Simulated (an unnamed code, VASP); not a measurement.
# La2O3 in VASP and in the unnamed code

```
La O
1.0
     3.88304    0.00000    0.00000
    -1.94152    3.36281    0.00000
     0.00000    0.00000    5.95092
La O
2 3
Direct
  0.33333 0.66667 0.24398
  0.66667 0.33333 0.75602
  0.00000 0.00000 0.00000
  0.33333 0.66667 0.64659
  0.66667 0.33333 0.35341
```

Alike in both runs: functional LDA; k mesh 9 × 9 × 4; occupations gaussian, width 0.02 eV; no spin polarisation.

The unnamed code relaxed the structure, and its values are those at the end. VASP's run is a single point on that final structure, the one shown.

|  | VASP | unnamed code |
| --- | --- | --- |
| version | VASP 6.6.1 | unnamed code |
| potentials or method | VASP PAW LDA potentials, release 64 (La, O) | scalar-relativistic, plane waves, PAW |
| plane-wave cutoff (eV) | 600 | 420 |
| valence electrons in the cell | 40 | 40 |

|  | VASP | unnamed code | unnamed code less VASP |
| --- | --- | --- | --- |
| gap on the k mesh at the Fermi level (eV) | 3.75 | 3.76 | +0.011 |
| least direct gap on the mesh (eV) | 3.80 | 3.81 | +0.009 |
| pressure (GPa) | -0.2 | 0.0 | +0.21 |
| rms of the force components (eV/Å) | 0.003 | 0.001 | -0.0028 |

The unnamed code warns that its potentials were made for another functional, while VASP's fit it. LDA's correlation is that of Perdew and Zunger in VASP and of Perdew and Wang (1992) in the unnamed code.

Neither program's run includes spin-orbit coupling.

Cost of the runs:

- unnamed code: 12 s of wall time on 4 threads of an AMD EPYC 7R13 (Zen 3), started by `dft run input.yaml --threads 4 --pin off --max-ram 46080MiB --backend cpu --events-out ev --progress --plain --runs-dir out`.

Each run was timed once on a shared host, so it is rough. The unnamed code's time covers its whole relaxation, of 10 steps. The unnamed code was a development build. These times show the scale of the cost.
